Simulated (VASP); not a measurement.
# CdC2 (Immm) in VASP: a series of runs, part 2 of 2

VASP 6.6.1. The steps go on from the part before.

### 4 Relaxation of shape and atoms at fixed volume, PBE (13.86 Å³/atom)

This run uses another cell than the first one, of 13.86 Å³/atom.

INCAR

```
SYSTEM = CdC2
PREC = Accurate
ENCUT = 600
EDIFF = 1E-7
ISMEAR = 0
SIGMA = 0.01
LREAL = .False.
LASPH = .True.
NELM = 60
ALGO = Normal
ISIF = 4
LWAVE = .False.
LCHARG = .False.
GGA = PE
IBRION = 2
NSW = 80
EDIFFG = -0.001
```

KPOINTS

```
Automatic mesh
0
Gamma
  10 10 10
  0 0 0
```

POSCAR

```
CdC2
1.0
   -1.7315784001      2.3136969262      2.5946467412
    1.7315784001     -2.3136969262      2.5946467412
    1.7315784001      2.3136969262     -2.5946467412
Cd C
1 2
Direct
    0.0000000000      0.0000000000      0.0000000000
    0.3646508110      0.5000000000      0.8646508110
    0.6353491890      0.5000000000      0.1353491890
```

Potentials or basis: VASP PAW PBE potentials, release 64 (Cd, C).

Run with:

```sh
$ cat potpaw_PBE.64/Cd/POTCAR potpaw_PBE.64/C/POTCAR > POTCAR
$ mpirun -np 1 vasp_std > vasp.out
```

OUTCAR:

```text
SYSTEM = CdC2
   PREC = Accurate
   ENCUT = 600
   EDIFF = 1E-7
   ISMEAR = 0
   LREAL = .False.
   LASPH = .True.
   NELM = 60
   ISIF = 4
   GGA = PE
   IBRION = 2
   NSW = 80
   EDIFFG = -0.001

 ion  position               nearest neighbor table
   1  0.000  0.000  0.000-   2 2.42   3 2.42   2 2.42   3 2.42   2 2.67   3 2.67   3 2.67   2 2.67

   2  0.365  0.500  0.865-   3 1.25   1 2.42   1 2.42   1 2.67   1 2.67
   3  0.635  0.500  0.135-   2 1.25   1 2.42   1 2.42   1 2.67   1 2.67

  LATTYP: Found a body centered orthorhombic cell.
 ALAT       =     3.4631568002
 B/A-ratio  =     1.3361779785
 C/A-ratio  =     1.4984286828

  Lattice vectors:

 A1 = (  -1.7315784001,   2.3136969262,   2.5946467412)
 A2 = (   1.7315784001,  -2.3136969262,   2.5946467412)
 A3 = (   1.7315784001,   2.3136969262,  -2.5946467412)
[... 387 lines left out ...]
      4      -5.7340      2.00000
      5      -5.5622      2.00000
      6      -5.5249      2.00000
      7      -2.7972      2.00000
      8      -2.0100      2.00000
      9       0.0248      2.00000
     10       0.6619      2.00000
     11       5.5484      0.00000
     12       7.8185      0.00000
     13       8.4877      0.00000
     14      11.1683      0.00000
[... 377 lines left out ...]
      1     -11.8645      2.00000
      2      -6.1578      2.00000
      3      -5.8352      2.00000
      4      -5.8155      2.00000
      5      -5.5616      2.00000
      6      -5.5259      2.00000
      7      -3.6172      2.00000
      8      -0.7434      2.00000
      9      -0.4474      2.00000
     10       1.0084      2.00000
     11       4.5020      0.00000
     12       5.7209      0.00000
     13       8.8847      0.00000
     14      11.6600      0.00000

 [... further k-points ...]

------------------------ aborting loop because EDIFF is reached ----------------------------------------

  FORCE on cell =-STRESS in cart. coord.  units (eV):
  Direction    XX          YY          ZZ          XY          YZ          ZX
  --------------------------------------------------------------------------------------
  -------------------------------------------------------------------------------------
  Total        0.4980410      0.4997903      0.5022473      0.0000000      0.0000000      0.0000000
  in kB       19.1906111     19.2580172     19.3526908      0.0000000      0.0000000      0.0000000
  external PRESSURE =      19.2671064 kB  Pullay stress =       0.0000000 kB
[... 18 lines left out ...]
  FREE ENERGIE OF THE ION-ELECTRON SYSTEM (eV)
  ---------------------------------------------------
  free  energy   TOTEN  =       -15.7237631781 eV

  energy  without entropy=      -15.7237631781  energy(sigma->0) =      -15.72376318

 reached required accuracy - stopping structural energy minimisation
```

It took 4.8 min on 1 thread of Intel Xeon 6975P-C (Granite Rapids), shared host; peak memory 0.27 GiB.

What came out:

```
Free energy               : -15.7238 eV
Energy gained by relaxing : 1.1 meV/atom
Ionic steps               : 12
Pressure after relaxing   : 1.9 GPa
Band gap on the k mesh    : 1.00 eV (least direct gap 1.71 eV)
```

Step by step:
```csv
step,energy change (eV),largest force (eV/Å),pressure (GPa),volume (Å³)
1,0.0000,0.6194,2.96,41.58
2,0.1358,4.0004,-3.80,41.58
3,-0.0027,0.0659,2.00,41.58
4,-0.0027,0.0292,2.05,41.58
5,-0.0027,0.0172,2.07,41.58
6,-0.0030,0.0087,2.01,41.58
7,-0.0032,0.0076,1.93,41.58
8,-0.0032,0.0062,1.93,41.58
9,-0.0032,0.0065,1.94,41.58
10,-0.0031,0.0548,1.85,41.58
11,-0.0032,0.0001,1.92,41.58
12,-0.0032,0.0008,1.93,41.58
```

Final structure:
```xyz
3
Lattice="-1.7314 2.3253 2.5819 1.7314 -2.3253 2.5819 1.7314 2.3253 -2.5819" Properties=species:S:1:pos:R:3 pbc="T T T"
Cd    0.0000    0.0000    0.0000
C     1.7314    1.6947    0.0000
C     0.0000    0.6306    2.5819
```

Levels at points of the mesh, in eV from the valence-band top:
| k point | band 6 | band 7 | band 8 | band 9 | band 10 | band 11 | band 12 | band 13 | band 14 |
| --- | --- | --- | --- | --- | --- | --- | --- | --- | --- |
| (0.00, 0.00, 0.00) | -7.21 | -4.49 | -3.70 | -1.66 | -1.03 | 3.86 | 6.13 | 6.80 | 9.48 |
| (0.50, 0.00, 0.00) | -7.10 | -6.07 | -2.06 | -1.07 | -0.63 | 3.33 | 4.44 | 6.28 | 8.90 |
| (0.00, 0.50, 0.00) | -7.02 | -4.46 | -3.11 | -2.17 | -0.91 | 1.77 | 5.89 | 6.12 | 7.45 |
| (0.50, 0.50, 0.00) | -6.92 | -5.71 | -2.93 | -2.74 | -1.01 | 1.03 | 4.44 | 8.41 | 9.78 |
| (0.50, 0.50, 0.50) | -6.99 | -5.58 | -4.49 | -2.99 | -1.99 | 5.05 | 6.90 | 7.06 | 8.32 |

### 5 Relaxation of cell and atoms, PBE, target pressure 2 GPa, at which the enthalpy is minimised

This run uses another cell than the first one, of 14.14 Å³/atom.

INCAR

```
PREC = Accurate
ENCUT = 600
EDIFF = 1E-7
ISMEAR = 0
SIGMA = 0.01
LREAL = False
LASPH = True
NELM = 60
ALGO = Normal
ISIF = 3
LWAVE = False
LCHARG = False
GGA = PE
IBRION = 2
NSW = 80
EDIFFG = -0.001
PSTRESS = 20.0
```

KPOINTS

```
Automatic mesh
0
Gamma
  10 10 10
```

POSCAR

```
CdC2
1.0
   -1.7432786091      2.3293304878      2.6121786699
    1.7432786091     -2.3293304878      2.6121786699
    1.7432786091      2.3293304878     -2.6121786699
Cd C
1 2
Direct
    0.0000000000      0.0000000000      0.0000000000
    0.3646508110      0.5000000000      0.8646508110
    0.6353491890      0.5000000000      0.1353491890
```

Run with:

```sh
$ cat potpaw_PBE.64/Cd/POTCAR potpaw_PBE.64/C/POTCAR > POTCAR
$ mpirun -np 1 vasp_std > vasp.out
```

Run time: 7.1 min. Hardware: 1 thread of Intel Xeon 6975P-C (Granite Rapids), shared host; peak memory 0.27 GiB.

It converged, with:

```yaml
Free_energy: -15.7243 eV
Relaxed_volume: 13.85 Å³/atom
Relaxed_cell: a = 3.881 Å, b = 3.881 Å, c = 3.881 Å, α = 127.03°, β = 106.40°, γ = 96.63°
Space_group_after_relaxing_to_0.1_Å: Immm (No. 71)
Energy_change_on_relaxing_the_run_minimises_the_enthalpy: +2.1 meV/atom
Ionic_steps: 25
Pressure_after_relaxing: 2.0 GPa
Band_gap_on_the_k_mesh: 1.00 eV (least direct gap 1.71 eV)
```

Step by step:
| step | energy change (eV) | largest force (eV/Å) | pressure (GPa) | volume (Å³) |
| --- | --- | --- | --- | --- |
| 1 | 0.0000 | 0.0658 | 0.46 | 42.43 |
| 2 | 0.0059 | 0.0137 | 2.00 | 41.60 |
| 3 | 0.0061 | 0.0149 | 2.03 | 41.59 |
| 4 | 0.0060 | 0.0464 | 1.95 | 41.57 |
| 5 | 0.0063 | 0.0932 | 1.85 | 41.54 |
| 6 | 0.0064 | 0.0204 | 1.97 | 41.53 |
| 7 | 0.0064 | 0.0177 | 1.97 | 41.53 |
| 8 | 0.0064 | 0.0116 | 1.98 | 41.53 |
| 9 | 0.0064 | 0.0062 | 2.02 | 41.53 |
| 10 | 0.0064 | 0.0101 | 2.02 | 41.53 |
| 11 | 0.0063 | 0.0011 | 2.01 | 41.53 |
| 12 | 0.0063 | 0.0005 | 2.01 | 41.54 |
| 13 | 0.0063 | 0.0032 | 2.01 | 41.54 |
| 14 | 0.0063 | 0.0019 | 2.00 | 41.54 |
| 15 | 0.0063 | 0.0010 | 2.01 | 41.54 |
| 16 | 0.0063 | 0.0007 | 2.01 | 41.54 |
| 17 | 0.0063 | 0.0010 | 2.01 | 41.54 |
| 18 | 0.0063 | 0.0014 | 2.00 | 41.54 |
| 19 | 0.0063 | 0.0015 | 2.01 | 41.54 |
| 20 | 0.0062 | 0.0017 | 1.99 | 41.54 |
| 21 | 0.0063 | 0.0015 | 1.99 | 41.54 |
| 22 | 0.0063 | 0.0014 | 1.99 | 41.54 |
| 23 | 0.0063 | 0.0015 | 2.00 | 41.54 |
| 24 | 0.0063 | 0.0014 | 2.00 | 41.54 |
| 25 | 0.0063 | 0.0007 | 2.00 | 41.54 |

Final structure:
```cif
data_structure
_symmetry_space_group_name_H-M 'P 1'
_symmetry_Int_Tables_number 1
_cell_length_a 3.8809
_cell_length_b 3.8809
_cell_length_c 3.8809
_cell_angle_alpha 127.028
_cell_angle_beta 106.400
_cell_angle_gamma 96.630
_cell_volume 41.54
loop_
_atom_site_label
_atom_site_type_symbol
_atom_site_fract_x
_atom_site_fract_y
_atom_site_fract_z
_atom_site_occupancy
Cd1 Cd 0.00000 0.00000 0.00000 1
C1 C 0.36438 0.50000 0.86438 1
C2 C 0.63562 0.50000 0.13562 1
```

Levels at points of the mesh, in eV from the valence-band top:
```csv
k point,band 7,band 8,band 9,band 10,band 11,band 12,band 13,band 14
"(0.00, 0.00, 0.00)",-4.49,-3.70,-1.67,-1.03,3.86,6.13,6.81,9.48
"(0.50, 0.00, 0.00)",-6.07,-2.06,-1.07,-0.63,3.32,4.43,6.29,8.90
"(0.00, 0.50, 0.00)",-4.46,-3.11,-2.16,-0.91,1.77,5.89,6.11,7.45
"(0.50, 0.50, 0.00)",-5.72,-2.93,-2.75,-1.01,1.03,4.44,8.42,9.78
"(0.50, 0.50, 0.50)",-5.58,-4.49,-2.99,-1.99,5.05,6.90,7.06,8.32
```

Caveat: the cell is relaxed towards a set pressure, so the run minimises the enthalpy, not the energy. A k mesh can miss the band edges.

### 6 Summary

| task | cell | cutoff (eV) | gap on the mesh (eV) | pressure (GPa) | largest force (eV/Å) |
| --- | --- | --- | --- | --- | --- |
| single point | a = 3.876 Å, angles 127.1, 106.4, 96.6°, 3 atoms | 520 | 0.99 | 2.7 | 0.07 |
| single point | a = 3.883 Å, angles 127.1, 106.5, 96.5°, 3 atoms | 520 | 0.98 | 2.2 | 0.07 |
| relaxation of shape and atoms at fixed volume | relaxed from a = 3.884 Å, angles 127.0, 106.9, 96.2°, 3 atoms | 600 | 1.00 | 1.9 | - |
| relaxation of cell and atoms | relaxed to 2 GPa from a = 3.910 Å, angles 127.0, 106.9, 96.2°, 3 atoms | 600 | 1.00 | 2.0 | - |

Alike in all rows: level PBE; potentials or basis VASP PAW PBE potentials, release 64 (Cd, C); no spin polarisation; k mesh 10 × 10 × 10; smearing gaussian 0.01 eV.

Caveats: the cell is relaxed towards a set pressure, so the run minimises the enthalpy, not the energy (at least some runs).

Absolute energies hang on the potentials; compare differences alone.
